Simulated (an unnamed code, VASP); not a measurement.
# AlN in VASP and in the unnamed code

```
Al N
1.0
     3.14472    0.00000    0.00000
    -1.57236    2.68804    0.00000
     0.00000    0.00000    4.97180
Al N
2 2
Direct
  0.33295 0.66589 0.99947
  0.66705 0.33411 0.49947
  0.33204 0.66409 0.38253
  0.66796 0.33591 0.88253
```

Change from the starting cell: strained cell.

Alike in both runs: functional PBEsol; k mesh 8 × 8 × 4; occupations gaussian, width 0.02 eV; no spin polarisation.

The unnamed code relaxed the structure, and its values are those at the end. VASP's run is a single point on that final structure, the one shown.

|  | VASP | unnamed code |
| --- | --- | --- |
| version | VASP 6.6.1 | unnamed code |
| potentials or method | VASP PAW PBE potentials, release 64 (Al, N) | scalar-relativistic, plane waves, PAW |
| plane-wave cutoff (eV) | 600 | 420 |
| valence electrons in the cell | 16 | 16 |

|  | VASP | unnamed code | unnamed code less VASP |
| --- | --- | --- | --- |
| gap on the k mesh at the Fermi level (eV) | 4.04 | 4.03 | -0.015 |
| least direct gap on the mesh (eV) | 4.04 | 4.03 | -0.015 |
| pressure (GPa) | -1.2 | -1.0 | +0.17 |

VASP's potentials were made for PBE, not for PBEsol, and the unnamed code warns of the same on its side. The unnamed code's warnings: stress scf threshold loose.

Cost of the runs:

- unnamed code: 1.4 s of wall time on 8 threads of an AMD EPYC 7R43 (Zen 3), started by `dft run input.yaml --threads 8 --pin off --max-ram 22528MiB --backend cpu --events-out ev --progress --plain --runs-dir out`.

Each run was timed once on a host shared with other jobs, which can slow it. The unnamed code's time covers its whole relaxation, of 3 steps. The unnamed code was a development build. These times show the scale of the cost.
